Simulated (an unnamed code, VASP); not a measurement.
NaI in VASP and in the unnamed code

```
Na I
1.0
    -2.52695    2.52695    3.57771
     2.52695   -2.52695    3.57771
     2.52695    2.52695   -3.57771
Na I
1 1
Direct
  0.25000 0.75000 0.50000
  0.00000 0.00000 0.00000
```

Alike in both runs: functional PBE; k mesh 6 × 6 × 6; occupations gaussian, width 0.02 eV; no spin polarisation.

The unnamed code relaxed the structure, and its values are those at the end. VASP's run is a single point on that final structure, the one shown.

```csv
,VASP,unnamed code
version,VASP 6.6.1,unnamed code
potentials or method,"VASP PAW PBE potentials, release 64 (Na_pv, I), cutoff 520 eV","scalar-relativistic, plane waves, PAW"
valence electrons in the cell,14,26
```

```csv
,VASP,unnamed code,unnamed code less VASP
gap on the k mesh at the Fermi level (eV),3.78,3.78,+0.003
least direct gap on the mesh (eV),3.78,3.78,+0.003
pressure (GPa),0.1,0.1,-0.01
```

VASP's potentials hold 14 valence electrons a cell and the unnamed code's 26, so a difference there can come from the potentials and not from the codes.

Neither program's run includes spin-orbit coupling.
